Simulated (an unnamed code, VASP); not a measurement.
## CaHf3 in VASP and in the unnamed code

```
Ca Hf
1.0
     4.60878    0.00000    0.00000
     0.00000    4.60878    0.00000
     0.00000    0.00000    4.60878
Ca Hf
1 3
Direct
  0.00000 0.00000 0.00000
  0.00000 0.50000 0.50000
  0.50000 0.00000 0.50000
  0.50000 0.50000 0.00000
```

Change from the starting cell: species swapped into the DyGa3 type (Pm-3m, No. 221).

Alike in both runs: functional PBE; k mesh 10 × 10 × 10; occupations gaussian, width 0.1 eV; no spin polarisation.

The unnamed code relaxed the structure, and its values are those at the end. VASP's run is a single point on that final structure, the one shown.

|  | VASP | unnamed code |
| --- | --- | --- |
| version | VASP 6.6.1 | unnamed code |
| potentials or method | VASP PAW PBE potentials, release 64 (Ca_sv, Hf_pv) | scalar-relativistic, plane waves, PAW |
| plane-wave cutoff (eV) | 520 | 420 |
| valence electrons in the cell | 40 | 88 |

```tsv
	VASP	unnamed code	unnamed code less VASP
gap on the k mesh at the Fermi level (eV)	none	none	-
pressure (GPa)	-0.2	0.0	+0.16
```

A gap of «none» marks a metal or a gap that the smearing closes. With one functional, cell and mesh, what is left measures potentials, basis and numerics. VASP's potentials hold 40 valence electrons a cell and the unnamed code's 88, so a difference there can come from the potentials and not from the codes.

Neither program's run includes spin-orbit coupling.

Time and hardware:

- unnamed code: 39 s of wall time on 1 thread of an Intel Xeon at 2.8 GHz (Skylake/Cascade Lake), started by `dft run input.yaml --threads 1 --pin off --max-ram 2560MiB --backend cpu --events-out ev --progress --plain --runs-dir out`.

Each run was timed once on a host shared with other jobs, which can slow it. The unnamed code's time covers its whole relaxation, of 3 steps. The unnamed code was a development build.
